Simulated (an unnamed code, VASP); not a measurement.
# Two plane-wave programs on Cu

```xyz
1
Lattice="0.0000 1.7592 1.7592 1.7592 0.0000 1.7592 1.7592 1.7592 0.0000" Properties=species:S:1:pos:R:3 pbc="T T T"
Cu    0.0000    0.0000    0.0000
```

Alike in both runs: functional LDA; k mesh 18 × 18 × 18; occupations gaussian, width 0.1 eV; no spin polarisation.

The unnamed code relaxed the structure, and its values are those at the end. VASP's run is a single point on that final structure, the one shown.

```csv
,VASP,unnamed code
version,VASP 6.6.1,unnamed code
potentials or method,"VASP PAW LDA potentials, release 64 (Cu), cutoff 520 eV","scalar-relativistic, plane waves, PAW"
valence electrons in the cell,11,19
```

The unnamed code gave:

```
gap on the k mesh at the Fermi level (eV) : none
pressure (GPa)                            : 0.0
```

**Question.** What did VASP give for the same quantities?

**Answer.** gap on the k mesh at the Fermi level (eV): none; pressure (GPa): 0.9.

LDA's correlation is that of Perdew and Zunger in VASP and of Perdew and Wang (1992) in the unnamed code. A gap of «none» marks a metal or a gap that the smearing closes. VASP's potentials hold 11 valence electrons a cell and the unnamed code's 19, so a difference there can come from the potentials and not from the codes.

Run times:

|  | unnamed code | VASP |
| --- | --- | --- |
| wall time | 7.2 s | not given |
| run on | 3 threads | 1 core |
| processor | Intel Xeon at 2.6 GHz (Ice Lake) | Intel Xeon 6975P-C |
| launch command | `dft run input.yaml --threads 3 --pin off --max-ram 6144MiB --backend cpu --events-out ev --progress --plain --runs-dir out` | `mpirun -np 1 vasp_std > vasp.out` |

Each time is that of a single run on a shared host, so it is rough. The unnamed code's time covers its whole relaxation, of 4 steps. The unnamed code was a development build. These times show the scale of the cost.
